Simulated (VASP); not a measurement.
Crystal: P3N2.

```
P N
1.0
     4.90506    0.00000    0.00000
    -2.45253    4.24791    0.00000
     0.00000    0.00000    2.85604
P N
3 2
Direct
  0.00000 0.28674 0.50000
  0.71326 0.71326 0.50000
  0.28674 0.00000 0.50000
  0.33333 0.66667 0.50000
  0.66667 0.33333 0.50000
```

The cell was generated, and may not be a known phase.

- Program: VASP 6.6.1
- Task: relaxation of cell and atoms
- Functional: PBE
- Potentials or basis: VASP PAW PBE potentials, release 64 (P, N)
- Cutoff: 600 eV
- k mesh: 12 × 12 × 14
- Occupations: gaussian, width 0.1 eV
- Spin: no spin polarisation

At the start: pressure -0.3 GPa; volume 11.90 Å³/atom.

Q: How do energy, volume and symmetry change on relaxing?

A: Over 7 steps the energy falls by 2.6 meV/atom and the volume is 11.83 Å³/atom (-0.6 %); space group P-62m (No. 189, to 0.1 Å) before and after.

The path:
| step | energy change (eV) | largest force (eV/Å) | pressure (GPa) | volume (Å³) |
| --- | --- | --- | --- | --- |
| 1 | 0.0000 | 0.1298 | -0.31 | 59.51 |
| 2 | -0.0065 | 0.0747 | -0.09 | 59.31 |
| 3 | -0.0126 | 0.0285 | 0.50 | 58.87 |
| 4 | -0.0113 | 0.1378 | -0.93 | 59.27 |
| 5 | -0.0128 | 0.0220 | 0.07 | 58.99 |
| 6 | -0.0129 | 0.0106 | 0.02 | 59.07 |
| 7 | -0.0129 | 0.0023 | -0.02 | 59.13 |

Final structure:
```
CELL_PARAMETERS angstrom
4.94100 0.00000 0.00000
-2.47050 4.27903 0.00000
0.00000 0.00000 2.79656
ATOMIC_POSITIONS crystal
P 0.00000 0.29117 0.50000
P 0.70883 0.70883 0.50000
P 0.29117 0.00000 0.50000
N 0.33333 0.66667 0.50000
N 0.66667 0.33333 0.50000
```

Caveat: an odd number of electrons without spin polarisation forces a metal; a magnetic or distorted state may lie lower.

Time and hardware: the PBE cell relaxation behind this (5 atoms in its input) took 3.5 min of wall time on one MPI rank of Intel Xeon 6975P-C (Granite Rapids). Launch command: `mpirun -np 1 vasp_std > vasp.out`. The host was shared with other jobs.
